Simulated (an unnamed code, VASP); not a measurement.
GaP in VASP and in the unnamed code

File POSCAR:

```
GaP
1.0
    0.0000000000      2.8020576903      2.5778930751
    2.8020576903      0.0000000000      2.5778930751
    2.8020576903      2.8020576903      0.0000000000
Ga P
1 1
Direct
    0.0000000000      0.0000000000      0.0000000000
    0.7500000000      0.7500000000      0.7500000000
```

Contents of INCAR.step1:

```
SYSTEM = GaP
PREC = Accurate
ENCUT = 520
ISMEAR = 0
SIGMA = 0.05
LREAL = .FALSE.
LASPH = .TRUE.
NELM = 60
NBANDS = 16
GGA = PE
ALGO = Normal
EDIFF = 1E-4
LWAVE = .TRUE.
LCHARG = .FALSE.
```

The input INCAR.step2:

```
SYSTEM = GaP
PREC = Accurate
ENCUT = 520
EDIFF = 1E-7
ISMEAR = 0
SIGMA = 0.05
LREAL = .FALSE.
LASPH = .TRUE.
NELM = 60
ALGO = Normal
ISIF = 2
LWAVE = .FALSE.
LCHARG = .FALSE.
METAGGA = R2SCAN
LMIXTAU = .TRUE.
NBANDS = 16
ISTART = 1
```

The input KPOINTS:

```
regular mesh
0
G
  10 10 10
  0 0 0
```

Input for the unnamed code:

```yaml
crystal:
  lattice:
    - [0.0, 2.8020576903, 2.5778930751]
    - [2.8020576903, 0.0, 2.5778930751]
    - [2.8020576903, 2.8020576903, 0.0]
  atoms:
    - { symbol: Ga, position: [0.0, 0.0, 0.0] }
    - { symbol: P, position: [0.75, 0.75, 0.75] }
basis:
  ecutwfc: 500
kpoints:
  mp_grid: { grid: [10, 10, 10] }
hamiltonian:
  xc: r2scan
scf:
  occupations: { method: gaussian, width: 0.05 }
output:
  forces: true
  stress: true
  eigenvalues: true
```

Alike in both runs: task single point; functional r2SCAN; k mesh 10 × 10 × 10; occupations gaussian, width 0.05 eV; no spin polarisation.

|  | VASP | unnamed code |
| --- | --- | --- |
| version | VASP 6.6.1 | unnamed code |
| potentials or method | VASP PAW PBE potentials, release 64 (Ga_d, P) | scalar-relativistic, plane waves, PAW |
| plane-wave cutoff (eV) | 520 | 500 |
| valence electrons in the cell | 18 | 18 |

VASP gave:

- gap on the k mesh at the Fermi level (eV): 1.06
- least direct gap on the mesh (eV): 2.01
- pressure (GPa): -0.2
- traceless stress, the component that is largest in VASP (GPa): 3.89

Question: Estimate the unnamed code's values.

Answer: gap on the k mesh at the Fermi level (eV): 1.05; least direct gap on the mesh (eV): 2.03; pressure (GPa): -0.1; traceless stress, the component that is largest in VASP (GPa): 3.89.

VASP's potentials were made for PBE, not for r2SCAN. The functional is the same, so the differences come from potentials, cutoffs and numerics.
